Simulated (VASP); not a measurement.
# Rh in VASP: further runs

Rh is run at these levels: PBEsol; tasks: single point.

Everything below comes from runs of VASP 6.6.1. Logs are shortened: lines on timing, memory, paths and dates and some standing lists are left out, and cuts for length are marked.

### 1 The cell of the first run

Symmetry: I4/mmm, No. 139, tetragonal system. The conventional cell has a = 2.730 Å, b = 2.730 Å, c = 3.917 Å, α = 90.00°, β = 90.00°, γ = 90.00°. Within 3.6 Å of Rh (site symmetry 4/mmm) lie 12 Rh at 2.73 to 2.75 Å.

### 2 Single point, PBEsol (strain +0.015 along x and y, +0.030 along z)

File INCAR:

```
SYSTEM = Rh
  PREC = Accurate
  ENCUT = 500
  EDIFF = 1E-6
  ISMEAR = 0
  SIGMA = 0.15
  LREAL = .FALSE.
  LASPH = .TRUE.
  NELM = 120
  ALGO = Normal
  ISIF = 2
  LWAVE = .FALSE.
  LCHARG = .FALSE.
  GGA = PS
  NBANDS = 14
  GGA_COMPAT = .FALSE.
```

File KPOINTS:

```
regular mesh
0
G
  22 22 22
  0 0 0
```

File POSCAR:

```
Rh
1.0
    0.0000000000      1.9300732500      1.9585965000
    1.9300732500      0.0000000000      1.9585965000
    1.9300732500      1.9300732500      0.0000000000
Rh
1
Direct
    0.0000000000      0.0000000000      0.0000000000
```

Potentials or basis: VASP PAW PBE potentials, release 64 (Rh_pv).

Started as:

```sh
$ cat potpaw_PBE.64/Rh_pv/POTCAR > POTCAR
$ mpirun -np 1 vasp_std > vasp.out
```

OUTCAR:

```text
SYSTEM = Rh
   PREC = Accurate
   ENCUT = 500
   EDIFF = 1E-6
   ISMEAR = 0
   LREAL = .FALSE.
   LASPH = .TRUE.
   NELM = 120
   ISIF = 2
   GGA = PS

 ion  position               nearest neighbor table
   1  0.000  0.000  0.000-

  LATTYP: Found a body centered tetragonal cell.
 ALAT       =     2.7295357665
 C/A-ratio  =     1.4351132702

  Lattice vectors:

 A1 = (  -1.9300732500,   0.0000000000,   1.9585965000)
 A2 = (   1.9300732500,   0.0000000000,   1.9585965000)
 A3 = (   0.0000000000,   1.9300732500,  -1.9585965000)

Analysis of symmetry for initial positions (statically):
=====================================================================
 Subroutine PRICEL returns:
 Original cell was already a primitive cell.

 Routine SETGRP: Setting up the symmetry group for a
 body centered tetragonal supercell.

 Subroutine GETGRP returns: Found 16 space group operations
 (whereof 16 operations were pure point group operations)
 out of a pool of 16 trial point group operations.

The static configuration has the point symmetry D_4h.

Analysis of symmetry for dynamics (positions and initial velocities):
=====================================================================
 Subroutine PRICEL returns:
 Original cell was already a primitive cell.

 Routine SETGRP: Setting up the symmetry group for a
 body centered tetragonal supercell.

 Subroutine GETGRP returns: Found 16 space group operations
 (whereof 16 operations were pure point group operations)
 out of a pool of 16 trial point group operations.

The dynamic configuration has the point symmetry D_4h.

 Subroutine INISYM returns: Found 16 space group operations
 (whereof 16 operations are pure point group operations),
 and found     1 'primitive' translations

----------------------------------------------------------------------------------------

                                     Primitive cell

  volume of cell :      14.5923

  direct lattice vectors                    reciprocal lattice vectors
     0.000000000  1.930073250  1.958596500    -0.259057525  0.259057525  0.255284843
     1.930073250  0.000000000  1.958596500     0.259057525 -0.259057525  0.255284843
     1.930073250  1.930073250  0.000000000     0.259057525  0.259057525 -0.255284843

  length of vectors
     2.749778718  2.749778718  2.729535767     0.446533262  0.446533262  0.446533262

  position of ions in fractional coordinates (direct lattice)
     0.000000000  0.000000000  0.000000000

  ion indices of the primitive-cell ions
   primitive index   ion index
[... 82 lines left out ...]
   TEBEG  =    0.0;   TEEND  =   0.0 temperature during run
   PSTRESS=    0.0 pullay stress
   NELECT =      15.0000    total number of electrons
   NUPDOWN=      -1.0000    fix difference up-down
   EMIN   =  10.00;   EMAX   =-10.00  energy-range for DOS
   EFERMI =   0.00;   METHOD = LEGACY
   ISMEAR =     0;   SIGMA  =   0.15  broadening in eV -4-tet -1-fermi 0-gaus
   EFERMI_NEDOS =   21; number of points for ismear=-14 and -15
   IALGO  =     38    algorithm
   IMIX   =      4    mixing-type and parameters
     AMIX     =   0.40;   BMIX     =  1.00
     AMIX_MAG =   1.60;   BMIX_MAG =  1.00
  volume/ion in A,a.u.               =      14.59        98.47
  Fermi-wavevector in a.u.,A,eV,Ry     =   1.652207  3.122218 37.141010  2.729787
  Thomas-Fermi vector in A             =   2.740855
   LORBIT       =      0    0 simple, 1 ext, 2 COOP (PROOUT), +10 PAW based schemes
   GGA     = PS    functional components
   LHFCALC =     F    Hartree Fock is set to
   AEXX    =    0.0000 exact exchange contribution
   IVDW    =     0    specifies the selected vdW correction
   LEPSILON=     F    determine dielectric tensor
   LRPA    =     F    only Hartree local field effects (RPA)
 non-spin polarized calculation
 Gauss-broadening in eV      SIGMA  =   0.15
  energy-cutoff  :      500.00
  volume of cell :       14.59
 maximum number of plane-waves:       382
   NGX =  9   NGY =  9   NGZ =  9

 number of electron      14.9999993 magnetization

 Free energy of the ion-electron system (eV)
  ---------------------------------------------------
  ext. energy  EPLUGINS =         0.00000000
  ---------------------------------------------------
  free energy    TOTEN  =        -8.07557161 eV

  energy without entropy =       -8.05904780  energy(sigma->0) =       -8.06730971

 E-fermi :  10.6877     XC(G=0): -13.8380

 val. band max:       10.6860294056   @ k =   0.3636   0.3636   0.0000
 cond. band min:      10.6878708234   @ k =   0.3182   0.0000   0.2727
 fundamental gap:      0.0018414178
 Fermi energy:        10.6876832337

 k-point     1 :       0.0000    0.0000    0.0000
  band No.  band energies     occupation
      1     -35.5467      2.00000
      2     -35.5392      2.00000
      3     -35.5392      2.00000
      4       3.0764      2.00000
      5       7.7721      2.00000
      6       7.9204      2.00000
      7       7.9204      2.00000
      8       9.7023      2.00000
      9       9.8800      2.00000
     10      26.6574      0.00000
     11      31.2317      0.00000
     12      31.4971      0.00000
     13      31.9060      0.00000
     14      31.9060      0.00000
[... 377 lines left out ...]
      1     -36.1308      2.00000
      2     -35.6433      2.00000
      3     -35.6165      2.00000
      4       5.0747      2.00000
      5       7.7033      2.00000
      6       7.9394      2.00000
      7      10.4787      1.95123
      8      11.0940      0.00013
      9      12.1144      0.00000
     10      18.8618      0.00000
     11      26.2422      0.00000
     12      30.8817      0.00000
     13      31.2354      0.00000
     14      31.5978      0.00000

 [... further k-points ...]

------------------------ aborting loop because EDIFF is reached ----------------------------------------

  FORCE on cell =-STRESS in cart. coord.  units (eV):
  Direction    XX          YY          ZZ          XY          YZ          ZX
  --------------------------------------------------------------------------------------
  -------------------------------------------------------------------------------------
  Total       -1.6078909     -1.6078909     -1.8868795      0.0000000      0.0000000      0.0000000
  in kB     -176.5406015   -176.5406015   -207.1725473      0.0000000      0.0000000      0.0000000
  external PRESSURE =    -186.7512501 kB  Pullay stress =       0.0000000 kB

 VOLUME and BASIS-vectors are now :
 -----------------------------------------------------------------------------
  energy-cutoff  :      500.00
  volume of cell :       14.59
      direct lattice vectors                 reciprocal lattice vectors
     0.000000000  1.930073250  1.958596500    -0.259057525  0.259057525  0.255284843
     1.930073250  0.000000000  1.958596500     0.259057525 -0.259057525  0.255284843
     1.930073250  1.930073250  0.000000000     0.259057525  0.259057525 -0.255284843

 POSITION                                       TOTAL-FORCE (eV/Angst)
 -----------------------------------------------------------------------------------
      0.00000      0.00000      0.00000         0.000000     -0.000000     -0.000000
 -----------------------------------------------------------------------------------
    total drift:                                0.000000      0.000000      0.000000

  FREE ENERGIE OF THE ION-ELECTRON SYSTEM (eV)
  ---------------------------------------------------
  free  energy   TOTEN  =        -8.0755716090 eV

  energy  without entropy=       -8.0590478026  energy(sigma->0) =       -8.06730971
```

It took 90 s on 1 thread of Intel Xeon 8481C, shared host; peak memory 0.25 GiB.

Results:

```
Free energy            : -8.0756 eV
Pressure               : -18.7 GPa
Band gap on the k mesh : zero (an odd number of electrons rules out a gap without spin polarisation)
```

Caveat: the cell differs from its parent crystal (strain +0.015 along x and y, +0.030 along z); the cell stands under tension; the PAW data sets were made with another functional, which shifts forces and pressure a little.

### 3 Single point, PBEsol (strain -0.015 along x and y, -0.015 along z)

File INCAR:

```
PREC = Accurate ; ENCUT = 500
EDIFF = 1E-6 ; ISMEAR = 0
SIGMA = 0.15 ; LREAL = False
LASPH = True ; NELM = 120
ALGO = Normal ; ISIF = 2
LWAVE = False ; LCHARG = False
GGA = PS ; NBANDS = 14
GGA_COMPAT = False
```

File KPOINTS:

```
Automatic mesh
0
Gamma
  22 22 22
```

File POSCAR:

```
Rh
1.0
    0.0000000000      1.8730267500      1.8730267500
    1.8730267500      0.0000000000      1.8730267500
    1.8730267500      1.8730267500      0.0000000000
Rh
1
Direct
    0.0000000000      0.0000000000      0.0000000000
```

Potentials or basis: VASP PAW PBE potentials, release 64 (Rh_pv).

Started as:

```sh
$ cat potpaw_PBE.64/Rh_pv/POTCAR > POTCAR
$ mpirun -np 1 vasp_std > vasp.out
```

Run time: 50 s. Hardware: 1 thread of Intel Xeon 8481C, shared host; peak memory 0.16 GiB.

Results (log left out):

```
Free energy            : -8.1355 eV
Pressure               : 8.6 GPa
Band gap on the k mesh : zero (an odd number of electrons rules out a gap without spin polarisation)
```

Levels at points of the mesh, in eV from the Fermi level:
```tsv
k point	band 5	band 6	band 7	band 8	band 9	band 10
(0.00, 0.00, 0.00)	-3.32	-3.32	-3.32	-1.05	-1.05	15.89
(0.50, 0.00, 0.00)	-3.40	-3.40	0.61	0.63	0.63	9.07
(0.50, 0.50, 0.00)	-6.40	0.61	1.08	1.08	3.24	12.82
```

Caveat: the cell differs from its parent crystal (strain -0.015 along x and y, -0.015 along z); the cell stands under pressure; the PAW data sets were made with another functional, which shifts forces and pressure a little.

### 4 Single point, PBEsol (strain -0.030 along x and y, -0.015 along z)

File INCAR:

```
SYSTEM = Rh
PREC     = Accurate       ! precision mode
ENCUT    = 500            ! plane-wave cutoff, eV
EDIFF    = 1E-6           ! SCF threshold, eV
ISMEAR   = 0              ! smearing method
SIGMA    = 0.15           ! smearing width, eV
LREAL    = .FALSE.        ! projectors in reciprocal space
LASPH    = .TRUE.         ! aspherical terms in the spheres
NELM     = 120            ! most SCF steps
ALGO     = Normal         ! electronic algorithm
ISIF     = 2              ! what is computed and relaxed
LWAVE    = .FALSE.        ! write WAVECAR
LCHARG   = .TRUE.         ! write CHGCAR
GGA      = PS             ! functional
LELF     = .TRUE.         ! ELF
LVHAR    = .TRUE.       
NBANDS   = 14             ! bands
GGA_COMPAT= .FALSE.
```

File KPOINTS:

```
regular mesh
0
G
  22 22 22
  0 0 0
```

File POSCAR:

```
Rh
1.0
    0.0000000000      1.8445035000      1.8730267500
    1.8445035000      0.0000000000      1.8730267500
    1.8445035000      1.8445035000      0.0000000000
Rh
1
Direct
    0.0000000000      0.0000000000      0.0000000000
```

Started as:

```sh
$ cat potpaw_PBE.64/Rh_pv/POTCAR > POTCAR
$ mpirun -np 1 vasp_std > vasp.out
```

Run time: 98 s. Hardware: 1 thread of Intel Xeon 8481C, shared host; peak memory 0.24 GiB.

Results (log left out):

```
Free energy            : -8.0985 eV
Pressure               : 19.9 GPa
Band gap on the k mesh : zero (an odd number of electrons rules out a gap without spin polarisation)
```

Stress tensor (GPa, compression positive):
```
21.46  0.00  0.00
 0.00 21.46  0.00
 0.00  0.00 16.69
```

Levels at points of the mesh, in eV from the Fermi level:
```
           k point  band 3  band 4  band 5  band 6  band 7  band 8  band 9  band 10  band 11  band 12
(0.00, 0.00, 0.00)  -46.46   -8.63   -3.60   -3.42   -3.42   -1.22   -0.99    15.85    20.15    21.39
(0.50, 0.00, 0.00)  -46.58   -6.83   -3.66   -3.47    0.58    0.62    0.71     9.41    15.38    20.16
(0.50, 0.50, 0.00)  -46.79   -7.10   -6.69    0.66    1.13    1.13    3.06    12.94    13.88    13.88
(0.50, 0.00, 0.50)  -46.81   -7.11   -6.70    0.64    1.06    1.23    3.41    13.39    13.49    13.69
```

Caveat: the cell differs from its parent crystal (strain -0.030 along x and y, -0.015 along z); the cell stands under pressure; the PAW data sets were made with another functional, which shifts forces and pressure a little.

### 5 Single point, PBEsol (strain +0.030 along x and y, +0.000 along z)

File INCAR:

```
  PREC = Accurate
  ENCUT = 500
  EDIFF = 1E-6
  ISMEAR = 0
  SIGMA = 0.15
  LREAL = F
  LASPH = T
  NELM = 120
  ALGO = Normal
  ISIF = 2
  LWAVE = F
  LCHARG = F
  GGA = PS
  NBANDS = 14
  GGA_COMPAT = F
```

File KPOINTS:

```
Automatic mesh
0
Gamma
  22 22 22
```

File POSCAR:

```
Rh
1.0
    0.0000000000      1.9585965000      1.9015500000
    1.9585965000      0.0000000000      1.9015500000
    1.9585965000      1.9585965000      0.0000000000
Rh
1
Direct
    0.0000000000      0.0000000000      0.0000000000
```

Started as:

```sh
$ cat potpaw_PBE.64/Rh_pv/POTCAR > POTCAR
$ mpirun -np 1 vasp_std > vasp.out
```

It used 110 s of CPU time on 1 thread of Intel Xeon 8481C (shared host).

Results (log left out):

| Item | Value |
| --- | --- |
| Free energy | -8.0719 eV |
| Pressure | -18.5 GPa |
| Band gap on the k mesh | zero (an odd number of electrons rules out a gap without spin polarisation) |

Stress tensor (GPa, compression positive):
```
-20.54   0.00   0.00
  0.00 -20.54   0.00
  0.00   0.00 -14.57
```

Levels at points of the mesh, in eV from the Fermi level:
```tsv
k point	band 5	band 6	band 7	band 8	band 9	band 10
(0.00, 0.00, 0.00)	-2.91	-2.91	-2.62	-1.07	-0.73	15.98
(0.50, 0.00, 0.00)	-3.03	-2.72	0.45	0.60	0.73	8.01
(0.50, 0.50, 0.00)	-5.47	0.49	0.91	0.91	3.53	12.04
(0.50, 0.00, 0.50)	-5.44	0.50	0.76	1.01	2.92	11.23
```

Caveat: the cell differs from its parent crystal (strain +0.030 along x and y, +0.000 along z); the stress differs along the axes, from -21 to -15 GPa; the PAW data sets were made with another functional, which shifts forces and pressure a little.

### 6 Overview

```tsv
cell	gap on the mesh (eV)	pressure (GPa)
a = 2.750, b = 2.750, c = 2.730 Å, angles 60.2, 60.2, 59.5°, 1 atom	none	-18.7
a = 2.649 Å, angles 60.0°, 1 atom	none	8.6
a = 2.629, b = 2.629, c = 2.609 Å, angles 60.3, 60.3, 59.5°, 1 atom	none	19.9
a = 2.730, b = 2.730, c = 2.770 Å, angles 59.5, 59.5, 61.0°, 1 atom	none	-18.5
```

Alike in all rows: task single point; level PBEsol; potentials or basis VASP PAW PBE potentials, release 64 (Rh_pv); no spin polarisation; k mesh 22 × 22 × 22; cutoff (eV) 500; smearing gaussian 0.15 eV.

Caveats: the PAW data sets were made with another functional, which shifts forces and pressure a little; the cell stands under pressure (at least some runs); the cell stands under tension (at least some runs); the stress differs along the axes, from -21 to -15 GPa (at least some runs).

Total energies depend on the potentials used, so only differences within one code and one set of settings carry meaning.
